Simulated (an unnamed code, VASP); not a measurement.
## One calculation of Ni, two programs

```
CELL_PARAMETERS angstrom
4.54201 0.00000 0.00000
0.00000 4.54201 0.00000
0.00000 0.00000 4.54201
ATOMIC_POSITIONS crystal
Ni 0.00000 0.00000 0.00000
Ni 0.50000 0.50000 0.50000
Ni 0.25000 0.00000 0.50000
Ni 0.75000 0.00000 0.50000
Ni 0.50000 0.25000 0.00000
Ni 0.50000 0.75000 0.00000
Ni 0.00000 0.50000 0.25000
Ni 0.00000 0.50000 0.75000
```

Alike in both runs: task single point; functional BLYP; k mesh 8 × 8 × 8; occupations fermi-dirac, width 0.05 eV; collinear spin.

|  | VASP | unnamed code |
| --- | --- | --- |
| version | VASP 6.6.1 | unnamed code |
| potentials or method | VASP PAW PBE potentials, release 64 (Ni) | plane waves (420 eV) with PAW, scalar-relativistic |
| plane-wave cutoff (eV) | 520 | 420 |
| valence electrons in the cell | 80 | 144 |

```tsv
	VASP	unnamed code	unnamed code less VASP
net moment per atom (μB)	0.58	0.60	+0.015
size of the moment on the site where the two differ most (μB)	0.60	0.64	+0.040
```

VASP's potentials were made for PBE, not for BLYP. Site moments also hang on the region over which each program counts them. With one functional, cell and mesh, what is left measures potentials, basis and numerics. VASP's potentials hold 80 valence electrons a cell and the unnamed code's 144, so a difference there can come from the potentials and not from the codes.

Run times:

- unnamed code: 19 s of wall time on 4 threads of an Arm Neoverse V2, started by `dft run input.yaml --threads 4 --pin off --max-ram 8192MiB --backend cpu --events-out ev --progress --plain --runs-dir out`.

Each run was timed once on a host shared with other jobs, which can slow it. A time includes anything else that the run computed. The unnamed code was a development build. These times show the scale of the cost.
